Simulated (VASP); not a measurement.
Here is a VASP 6.6.1 calculation.

INCAR

```
PREC = Accurate ; ENCUT = 400
EDIFF = 1E-6 ; ISMEAR = 0
SIGMA = 0.1 ; LREAL = F
LASPH = T ; NELM = 120
ALGO = Normal ; ISIF = 2
LWAVE = F ; LCHARG = F
GGA = PE ; NBANDS = 34
GGA_COMPAT = F
```

File KPOINTS:

```
regular mesh
0
Gamma
  3 3 3
```

File POSCAR:

```
SnHgSe4
1.0
   -0.1511680000      5.8852000000      0.0491240000
    5.8262520000     -0.1511680000      0.0374040000
    2.8001280000      2.8178790000     -5.7713300000
Hg Se Sn
1 4 1
Direct
    0.4949530723      0.5073966332      0.0046699354
    0.8761037869      0.2886662277      0.8016685918
    0.6630205057      0.6450173199      0.2582764193
    0.3525105533      0.9062126713      0.8039728637
    0.0866994901      0.1066492424      0.2349888386
    0.7265986542      0.2502628697      0.5066428821
```

Potentials or basis: VASP PAW PBE potentials, release 64 (Hg, Se, Sn_d).

Command:

```console
$ cat potpaw_PBE.64/Hg/POTCAR potpaw_PBE.64/Se/POTCAR potpaw_PBE.64/Sn_d/POTCAR > POTCAR
$ mpirun -np 1 vasp_std > vasp.out
```

**Question.** Estimate the band gap on the k mesh.

**Answer.** Zero (bands 25 and 26 overlap by 0.15 eV).

**Question.** What does it give for the largest force?

**Answer.** 1.725 eV/Å.

Stress tensor (GPa, compression positive):
```
 0.54  0.23  2.18
 0.23  0.41 -0.48
 2.18 -0.48  0.09
```

Caveat: the k points lie up to 0.40 Å⁻¹ apart; semilocal functionals underestimate gaps, and a narrow one can read as zero; spin-orbit coupling is left out, which moves the levels of the heavy elements; forces of over 1 eV/Å act on the atoms, so gaps and moduli don't describe the material at rest.

Timing: the PBE single point behind this (6 atoms in its input) needed 74 s of wall time on one MPI rank of Intel Xeon (Emerald Rapids). The host was shared with other jobs.
